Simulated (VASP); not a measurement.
# NbMo2S6 in VASP: further runs

NbMo2S6 is run at these levels: PBE; tasks: single point.

All numbers are computed with VASP 6.6.1; they aren't measurements. Logs are shortened: lines on timing, memory, paths and dates and some standing lists are left out, and cuts for length are marked.

## (1) The cell of the first run

The cell holds a slab with vacuum, 9 atoms: a = 3.240 Å, b = 3.240 Å, c = 27.920 Å, α = 90.00°, β = 90.00°, γ = 120.00°.

## (2) Single point, PBE

The input, INCAR:

```
  PREC = Accurate
  ENCUT = 500
  EDIFF = 1E-6
  ISMEAR = 0
  SIGMA = 0.1
  LREAL = F
  LASPH = T
  NELM = 120
  ALGO = Normal
  ISIF = 2
  LWAVE = F
  LCHARG = F
  GGA = PE
  NBANDS = 48
  GGA_COMPAT = F
```

The input, KPOINTS:

```
Automatic mesh
0
Gamma
  12 12 2
```

The input, POSCAR:

```
NbMo2S6
1.0
    3.2395712821      0.0000000000      0.0000000000
   -1.6197856410      2.8055510277      0.0000000000
    0.0000000000      0.0000000000     27.9196698185
Nb Mo S
1 2 6
Direct
    0.6666666667      0.3333333333      0.0000000000
    0.3333333333      0.6666666667      0.7532154135
    0.3333333333      0.6666666667      0.2467845865
    0.3333333333      0.6666666667      0.0572621410
    0.6666666667      0.3333333333      0.8085220734
    0.6666666667      0.3333333333      0.3021151667
    0.3333333333      0.6666666667      0.9427378590
    0.6666666667      0.3333333333      0.6978848333
    0.6666666667      0.3333333333      0.1914779266
```

Potentials or basis: VASP PAW PBE potentials, release 64 (Nb_sv, Mo_sv, S).

Command:

```bash
cat potpaw_PBE.64/Nb_sv/POTCAR potpaw_PBE.64/Mo_sv/POTCAR potpaw_PBE.64/S/POTCAR > POTCAR
mpirun -np 1 vasp_std > vasp.out
```

OUTCAR:

```text
PREC = Accurate
   ENCUT = 500
   EDIFF = 1E-6
   ISMEAR = 0
   LREAL = F
   LASPH = T
   NELM = 120
   ISIF = 2
   GGA = PE

 ion  position               nearest neighbor table
   1  0.667  0.333  0.000-   4 2.46   7 2.46   4 2.46   7 2.46   4 2.46   7 2.46
   2  0.333  0.667  0.753-   5 2.43   5 2.43   5 2.43   8 2.43   8 2.43   8 2.43
   3  0.333  0.667  0.247-   9 2.43   9 2.43   9 2.43   6 2.43   6 2.43   6 2.43
   4  0.333  0.667  0.057-   1 2.46   1 2.46   1 2.46
   5  0.667  0.333  0.809-   2 2.43   2 2.43   2 2.43
   6  0.667  0.333  0.302-   3 2.43   3 2.43   3 2.43
   7  0.333  0.667  0.943-   1 2.46   1 2.46   1 2.46
   8  0.667  0.333  0.698-   2 2.43   2 2.43   2 2.43
   9  0.667  0.333  0.191-   3 2.43   3 2.43   3 2.43

  LATTYP: Found a hexagonal cell.
 ALAT       =     3.2395712821
 C/A-ratio  =     8.6183224221

  Lattice vectors:

 A1 = (   3.2395712821,   0.0000000000,   0.0000000000)
 A2 = (  -1.6197856410,   2.8055510277,   0.0000000000)
 A3 = (   0.0000000000,   0.0000000000,  27.9196698185)

Analysis of symmetry for initial positions (statically):
=====================================================================
 Subroutine PRICEL returns:
 Original cell was already a primitive cell.

 Routine SETGRP: Setting up the symmetry group for a
 hexagonal supercell.

 Subroutine GETGRP returns: Found 12 space group operations
 (whereof 12 operations were pure point group operations)
 out of a pool of 24 trial point group operations.

The static configuration has the point symmetry D_3h.

Analysis of symmetry for dynamics (positions and initial velocities):
=====================================================================
 Subroutine PRICEL returns:
 Original cell was already a primitive cell.

 Routine SETGRP: Setting up the symmetry group for a
 hexagonal supercell.

 Subroutine GETGRP returns: Found 12 space group operations
 (whereof 12 operations were pure point group operations)
 out of a pool of 24 trial point group operations.

The dynamic configuration has the point symmetry D_3h.

 Subroutine INISYM returns: Found 12 space group operations
 (whereof 12 operations are pure point group operations),
 and found     1 'primitive' translations
[... 105 lines left out ...]
   LSORBIT =      F    spin-orbit coupling
   LASPH  =      T    aspherical Exc in radial PAW
   ENCUT  =  500.0 eV  36.75 Ry    6.06 a.u.   5.91  5.91 50.90*2*pi/ulx,y,z
   NELM   =    120;   NELMIN=  2; NELMDL= -5     # of ELM steps
   EDIFF  = 0.1E-05   stopping-criterion for ELM
   LREAL  =      F    real-space projection
   EDIFFG = 0.1E-04   stopping-criterion for IOM
   NSW    =      0    number of steps for IOM
   IBRION =     -1    ionic relax: 0-MD 1-quasi-New 2-CG
   NFREE  =      0    steps in history (QN), initial steepest desc. (CG)
   ISIF   =      2    stress and relaxation
   ISYM   =      2    0-nonsym 1-usesym 2-fastsym
   POTIM  = 0.5000    time-step for ionic-motion
   TEBEG  =    0.0;   TEEND  =   0.0 temperature during run
   PSTRESS=    0.0 pullay stress
   NELECT =      77.0000    total number of electrons
   NUPDOWN=      -1.0000    fix difference up-down
   EMIN   =  10.00;   EMAX   =-10.00  energy-range for DOS
   EFERMI =   0.00;   METHOD = LEGACY
   ISMEAR =     0;   SIGMA  =   0.10  broadening in eV -4-tet -1-fermi 0-gaus
   EFERMI_NEDOS =   21; number of points for ismear=-14 and -15
   IALGO  =     38    algorithm
   IMIX   =      4    mixing-type and parameters
     AMIX     =   0.40;   BMIX     =  1.00
     AMIX_MAG =   1.60;   BMIX_MAG =  1.00
  volume/ion in A,a.u.               =      28.20       190.27
  Fermi-wavevector in a.u.,A,eV,Ry     =   1.100102  2.078892 16.466112  1.210225
  Thomas-Fermi vector in A             =   2.236508
   LORBIT       =      0    0 simple, 1 ext, 2 COOP (PROOUT), +10 PAW based schemes
   GGA     = PE    functional components
   LHFCALC =     F    Hartree Fock is set to
   AEXX    =    0.0000 exact exchange contribution
   IVDW    =     0    specifies the selected vdW correction
   LEPSILON=     F    determine dielectric tensor
   LRPA    =     F    only Hartree local field effects (RPA)
 non-spin polarized calculation
 Gauss-broadening in eV      SIGMA  =   0.10
  energy-cutoff  :      500.00
  volume of cell :      253.76
 maximum number of plane-waves:      6480
 NGX is ok and might be reduce to    24

 number of electron      77.0000007 magnetization

 Free energy of the ion-electron system (eV)
  ---------------------------------------------------
  ext. energy  EPLUGINS =         0.00000000
  ---------------------------------------------------
  free energy    TOTEN  =       -65.21720015 eV

  energy without entropy =      -65.20409728  energy(sigma->0) =      -65.21064871

 E-fermi :   2.4480     XC(G=0):  -7.5203

 val. band max:        2.4355576641   @ k =   0.4167   0.0833   0.5000
 cond. band min:       2.5257087561   @ k =   0.1667   0.0833   0.5000
 fundamental gap:      0.0901510920
 Fermi energy:         2.4480137306

 k-point     1 :       0.0000    0.0000    0.0000
  band No.  band energies     occupation
      1     -58.7602      2.00000
      2     -58.7602      2.00000
      3     -52.3551      2.00000
      4     -32.8653      2.00000
      5     -32.8653      2.00000
      6     -32.7212      2.00000
[... 1213 lines left out ...]
     47       5.6787      0.00000
     48       6.1345      0.00000

 [... further k-points ...]
[... 5 lines left out ...]
  --------------------------------------------------------------------------------------
  -------------------------------------------------------------------------------------
  Total       -0.1976116     -0.1976116     -0.2252899     -0.0000000      0.0000000     -0.0000000
  in kB       -1.2476911     -1.2476911     -1.4224479     -0.0000000      0.0000000     -0.0000000
  external PRESSURE =      -1.3059434 kB  Pullay stress =       0.0000000 kB

 VOLUME and BASIS-vectors are now :
 -----------------------------------------------------------------------------
  energy-cutoff  :      500.00
  volume of cell :      253.76
      direct lattice vectors                 reciprocal lattice vectors
     3.239571282  0.000000000  0.000000000     0.308682820  0.178218109  0.000000000
    -1.619785641  2.805551028  0.000000000     0.000000000  0.356436219  0.000000000
     0.000000000  0.000000000 27.919669819     0.000000000  0.000000000  0.035817042

 POSITION                                       TOTAL-FORCE (eV/Angst)
 -----------------------------------------------------------------------------------
      1.61979      0.93518      0.00000         0.000000     -0.000000     -0.000000
     -0.00000      1.87037     21.02953         0.000000     -0.000000     -0.000169
     -0.00000      1.87037      6.89014         0.000000     -0.000000      0.000169
     -0.00000      1.87037      1.59874        -0.000000      0.000000     -0.036948
      1.61979      0.93518     22.57367         0.000000     -0.000000     -0.010575
      1.61979      0.93518      8.43496        -0.000000      0.000000     -0.008940
     -0.00000      1.87037     26.32093        -0.000000      0.000000      0.036948
      1.61979      0.93518     19.48471        -0.000000      0.000000      0.008940
      1.61979      0.93518      5.34600        -0.000000     -0.000000      0.010575
 -----------------------------------------------------------------------------------
    total drift:                               -0.000000      0.000000     -0.000000

  FREE ENERGIE OF THE ION-ELECTRON SYSTEM (eV)
  ---------------------------------------------------
  free  energy   TOTEN  =       -65.2172001454 eV

  energy  without entropy=      -65.2040972786  energy(sigma->0) =      -65.21064871
```

stdout:

```text
POSCAR found type information on POSCAR NbMoS
 POSCAR found :  3 types and       9 ions
 scaLAPACK will be used
 LDA part: xc-table for (Slater+PW92), standard interpolation
 POSCAR, INCAR and KPOINTS ok, starting setup
 FFT: planning ... GRIDC
 FFT: planning ... GRID_SOFT
 FFT: planning ... GRID
 WAVECAR not read
 entering main loop
```

It took 20 min on 1 thread of Oxide Virtual Turin-like, shared host; peak memory 0.54 GiB.

Results:

| Item | Value |
| --- | --- |
| Free energy | -65.2172 eV |
| Largest force | 0.037 eV/Å |
| Band gap on the k mesh | zero (an odd number of electrons rules out a gap without spin polarisation) |

Forces on the atoms (eV/Å):
```
Nb   0.000  0.000  0.000
Mo   0.000  0.000  0.000
Mo   0.000  0.000  0.000
S    0.000  0.000 -0.037
S    0.000  0.000 -0.011
S    0.000  0.000 -0.009
S    0.000  0.000  0.037
S    0.000  0.000  0.009
S    0.000  0.000  0.011
```

Levels at points of the mesh, in eV from the Fermi level:
| k point | band 36 | band 37 | band 38 | band 39 | band 40 | band 41 |
| --- | --- | --- | --- | --- | --- | --- |
| (0.00, 0.00, 0.00) | -0.98 | -0.15 | -0.04 | 0.75 | 2.35 | 2.35 |
| (0.50, 0.00, 0.00) | -0.87 | -0.87 | -0.78 | -0.16 | 1.76 | 1.76 |
| (0.00, 0.00, 0.50) | -0.98 | -0.15 | -0.04 | 0.75 | 2.35 | 2.35 |
| (0.50, 0.00, 0.50) | -0.87 | -0.87 | -0.78 | -0.16 | 1.76 | 1.76 |

Caveat: there is no dipole correction, which matters where the two faces differ; an odd number of electrons without spin polarisation forces a metal; a magnetic or distorted state may lie lower.

## (3) Single point, PBE, collinear spin

The input, INCAR:

```
PREC = Accurate
ENCUT = 500
EDIFF = 1E-6
ISMEAR = 0
SIGMA = 0.1
LREAL = F
LASPH = T
NELM = 200
ALGO = Normal
ISIF = 2
LWAVE = F
LCHARG = F
ISPIN = 2
MAGMOM = 0 1 1 0 0 0 0 0 0
LORBIT = 11
LMAXMIX = 4
GGA = PE
NBANDS = 52
GGA_COMPAT = F
```

The input, KPOINTS:

```
regular mesh
0
Gamma
  6 6 1
```

The input, POSCAR:

```
NbMo2S6
1.0
    3.2370890379      0.0000000000      0.0000000000
   -1.6185445189      2.8034013411      0.0000000000
    0.0000000000      0.0000000000     27.9081029138
Nb Mo S
1 2 6
Direct
    0.6666666667      0.3333333333      0.0000000000
    0.3333333333      0.6666666667      0.7533172796
    0.3333333333      0.6666666667      0.2466827204
    0.3333333333      0.6666666667      0.0573427088
    0.6666666667      0.3333333333      0.8086953853
    0.6666666667      0.3333333333      0.3020782562
    0.3333333333      0.6666666667      0.9426572912
    0.6666666667      0.3333333333      0.6979217438
    0.6666666667      0.3333333333      0.1913046147
```

Potentials or basis: VASP PAW PBE potentials, release 64 (Nb_sv, Mo_sv, S).

Command:

```bash
cat potpaw_PBE.64/Nb_sv/POTCAR potpaw_PBE.64/Mo_sv/POTCAR potpaw_PBE.64/S/POTCAR > POTCAR
mpirun -np 1 vasp_std > vasp.out
```

Run time: 11 min. Hardware: 1 thread of Oxide Virtual Turin-like, shared host; peak memory 0.47 GiB.

The run converged. Its results:

```yaml
Free_energy: -65.2163 eV
Largest_force: 0.039 eV/Å
Net_moment: 0.15 μB per cell
Site_moments: Nb +0.09; Mo -0.00; S +0.01, -0.00, +0.00 (each value once) μB
Valence_electrons_inside_the_program's_atomic_spheres: Nb 10.62; Mo 12.38; S 3.73, 3.69 (each value once)
```

Forces in eV/Å, atoms in the order of the input:
```
Nb   0.000  0.000  0.000
Mo   0.000  0.000  0.002
Mo   0.000  0.000 -0.002
S    0.000  0.000 -0.039
S    0.000  0.000 -0.016
S    0.000  0.000 -0.011
S    0.000  0.000  0.039
S    0.000  0.000  0.011
S    0.000  0.000  0.016
```

Levels at points of the mesh, in eV from the Fermi level:
Spin up:
```csv
k point,band 36,band 37,band 38,band 39,band 40,band 41
"(0.00, 0.00, 0.00)",-1.02,-0.19,-0.07,0.68,2.32,2.32
"(0.50, 0.00, 0.00)",-0.90,-0.90,-0.81,-0.24,1.75,1.75
```
Spin down:
| k point | band 34 | band 35 | band 36 | band 37 | band 38 | band 39 | band 40 | band 41 | band 42 | band 43 |
| --- | --- | --- | --- | --- | --- | --- | --- | --- | --- | --- |
| (0.00, 0.00, 0.00) | -1.41 | -0.99 | -0.99 | -0.18 | -0.07 | 0.75 | 2.32 | 2.32 | 2.32 | 2.32 |
| (0.50, 0.00, 0.00) | -1.43 | -1.43 | -0.90 | -0.90 | -0.80 | -0.14 | 1.75 | 1.75 | 2.26 | 2.26 |

Caveat: the k points lie up to 0.37 Å⁻¹ apart; there is no dipole correction, which matters where the two faces differ.

The gap in the log of VASP goes by the Fermi energy; the results here count the filled bands.